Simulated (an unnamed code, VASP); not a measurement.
Two plane-wave programs on Sc

POSCAR

```
Sc
1.0
    5.0903073558      0.0000000000      0.0000000000
   -2.5451536779      4.4083354832      0.0000000000
    0.0000000000      0.0000000000      3.1736703619
Sc
3
Direct
    1.0000000000      1.0000000000      0.0000000000
    0.3333333333      0.6666666667      0.5000000000
    0.6666666667      0.3333333333      0.5000000000
```

INCAR.step1

```
SYSTEM = Sc
PREC     = Accurate       ! precision mode
ENCUT    = 550            ! plane-wave cutoff, eV
ISMEAR   = -1             ! smearing method
SIGMA    = 0.1            ! smearing width, eV
LREAL    = .FALSE.        ! projectors in reciprocal space
LASPH    = .TRUE.         ! aspherical terms in the spheres
NELM     = 120            ! most SCF steps
NBANDS   = 24             ! bands
GGA      = PE             ! functional
ALGO     = Normal         ! electronic algorithm
EDIFF    = 1E-5           ! SCF threshold, eV
LWAVE    = .TRUE.         ! write WAVECAR
LCHARG   = .FALSE.        ! write CHGCAR
GGA_COMPAT= .FALSE.
```

File INCAR.step2:

```
SYSTEM = Sc
PREC     = Accurate       ! precision mode
ENCUT    = 550            ! plane-wave cutoff, eV
EDIFF    = 1E-6           ! SCF threshold, eV
ISMEAR   = -1             ! smearing method
SIGMA    = 0.1            ! smearing width, eV
LREAL    = .FALSE.        ! projectors in reciprocal space
LASPH    = .TRUE.         ! aspherical terms in the spheres
NELM     = 120            ! most SCF steps
ALGO     = Normal         ! electronic algorithm
ISIF     = 2              ! what is computed and relaxed
LWAVE    = .FALSE.        ! write WAVECAR
LCHARG   = .FALSE.        ! write CHGCAR
METAGGA  = R2SCAN         ! meta-GGA
LMIXTAU  = .TRUE.       
NBANDS   = 24             ! bands
ISTART   = 1            
GGA_COMPAT= .FALSE.
```

File KPOINTS:

```
Automatic mesh
0
G
  8 8 11
  0 0 0
```

Input for the unnamed code:

```yaml
crystal:
  lattice:
    - [5.0903073558, 0.0, 0.0]
    - [-2.5451536779, 4.4083354832, 0.0]
    - [0.0, 0.0, 3.1736703619]
  atoms:
    - { symbol: Sc, position: [1.0, 1.0, 0.0] }
    - { symbol: Sc, position: [0.3333333333, 0.6666666667, 0.5] }
    - { symbol: Sc, position: [0.6666666667, 0.3333333333, 0.5] }
hamiltonian:
  xc: r2scan
  pseudopotentials:
    kind: paw
    paw:
      Sc: "pseudopotentials/Sc.paw"
basis:
  ecutwfc: 500
  fft_grid_basis: typed
kpoints:
  mp_grid: { grid: [8, 8, 11], shift: [0, 0, 0] }
magnetization:
  spin_polarized: false
scf:
  occupations: { method: fermi_dirac, width: 0.1 }
  lower_state_search: "off"
output:
  stress: true
```

Alike in both runs: task single point; functional r2SCAN; k mesh 8 × 8 × 11; occupations fermi-dirac, width 0.1 eV; no spin polarisation.

```csv
,VASP,unnamed code
version,VASP 6.6.1,unnamed code
potentials or method,"VASP PAW PBE potentials, release 64 (Sc_sv)","plane waves (500 eV) with PAW, scalar-relativistic"
plane-wave cutoff (eV),550,500
valence electrons in the cell,33,33
```

```csv
,VASP,unnamed code,unnamed code less VASP
pressure (GPa),2.6,2.4,-0.24
"traceless stress, the component that is largest in VASP (GPa)",0.12,0.12,+0.002
```

VASP's potentials were made for PBE, not for r2SCAN.

Run times:

|  | unnamed code | VASP |
| --- | --- | --- |
| wall time | 20 s | not given |
| run on | 1 thread | 1 core |
| processor | Intel Xeon Platinum 8259CL (Skylake/Cascade Lake) | virtual AMD Turin |
| launch command | `dft run input.yaml --threads 1 --pin off --max-ram 3584MiB --backend cpu --events-out ev --progress --plain --runs-dir out` | `mpirun -np 1 vasp_std > vasp.out` |

Each time is that of a single run on a shared host, so it is rough. A run may also have computed things that aren't shown. The unnamed code was a development build.
